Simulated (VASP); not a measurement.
Here is a VASP 6.6.1 calculation.

File INCAR:

```
SYSTEM = N
PREC = Accurate
ENCUT = 520
EDIFF = 1E-6
ISMEAR = 0
SIGMA = 0.01
LREAL = .False.
LASPH = .True.
NELM = 120
ALGO = Normal
ISIF = 2
LWAVE = .False.
LCHARG = .False.
GGA = CA
NBANDS = 12
GGA_COMPAT = .False.
NELMDL = -8
```

File KPOINTS:

```
Automatic mesh
0
Gamma
  1 1 1
  0 0 0
```

POSCAR

```
N
1.0
   11.0000000000      0.0000000000      0.0000000000
    0.0000000000     11.5000000000      0.0000000000
    0.0000000000      0.0000000000     12.0000000000
N
2
Direct
    0.5000000000      0.5000000000      0.4544544672
    0.5000000000      0.5000000000      0.5467955328
```

Potentials or basis: VASP PAW LDA potentials, release 64 (N).

Run with:

```console
$ cat potpaw_LDA.64/N/POTCAR > POTCAR
$ mpirun -np 1 vasp_gam > vasp.out
```

(1) Estimate the gap between the frontier levels.

(2) Predict the largest force.

Answers

(1) 8.02 eV.

(2) 0.780 eV/Å.

Caveat: the standard files for N, O and F lose accuracy on very short bonds.

The LDA single point behind this (2 atoms in its input) took 54 s (wall time) on one MPI rank of Intel Xeon 8481C. The host was shared with other jobs.
